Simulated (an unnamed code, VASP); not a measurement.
**One calculation of Be3H2, two programs**

```xyz
5
Lattice="3.2888 0.0000 0.0000 -1.6444 2.8482 0.0000 0.0000 0.0000 4.0280" Properties=species:S:1:pos:R:3 pbc="T T T"
Be    0.0000    0.0000    0.0000
Be    1.6444    0.9494    1.3427
Be    0.0000    1.8988    2.6853
H     1.6444    0.9494    3.3567
H     0.0000    1.8988    0.6713
```

Change from the starting cell: ordered vacancies on the anion sites of caesium chloride (P-3m1, No. 164).

Alike in both runs: task relaxation of cell and atoms; functional PBE; k mesh 6 × 6 × 4; occupations gaussian, width 0.1 eV; no spin polarisation.

```csv
,VASP,unnamed code
version,VASP 6.6.1,unnamed code
potentials or method,"VASP PAW PBE potentials, release 64 (Be, H_h)","scalar-relativistic, plane waves, PAW"
plane-wave cutoff (eV),1230,420
valence electrons in the cell,8,8
```

```tsv
	VASP	unnamed code	unnamed code less VASP
gap on the k mesh at the Fermi level, each at its own relaxed structure (eV)	none	none	-
relaxed volume (Å³/atom)	6.57	6.67	+0.101
relaxed length of the cell vector where the two differ most in proportion (Å)	7.224	7.334	+0.1107
```

A gap of «none» marks a metal or a gap that the smearing closes.

The k mesh is coarse, so the values compare programs but aren't converged.

How long it took:

|  | VASP | unnamed code |
| --- | --- | --- |
| wall time | not given | 16 s |
| run on | 1 core | 1 thread |
| processor | Intel Xeon Platinum 8259CL (Skylake/Cascade Lake) | Intel Xeon Platinum 8488C (Sapphire Rapids) |
| launch command | `mpirun -np 1 vasp_std > vasp.out` | `dft run input.yaml --threads 1 --pin off --max-ram 2048MiB --backend cpu --events-out ev --progress --plain --runs-dir out` |

Each time is that of a single run on a host shared with other jobs, which can slow it. The unnamed code's time covers its whole relaxation, of 26 steps. The unnamed code was a development build. These times show the scale of the cost.
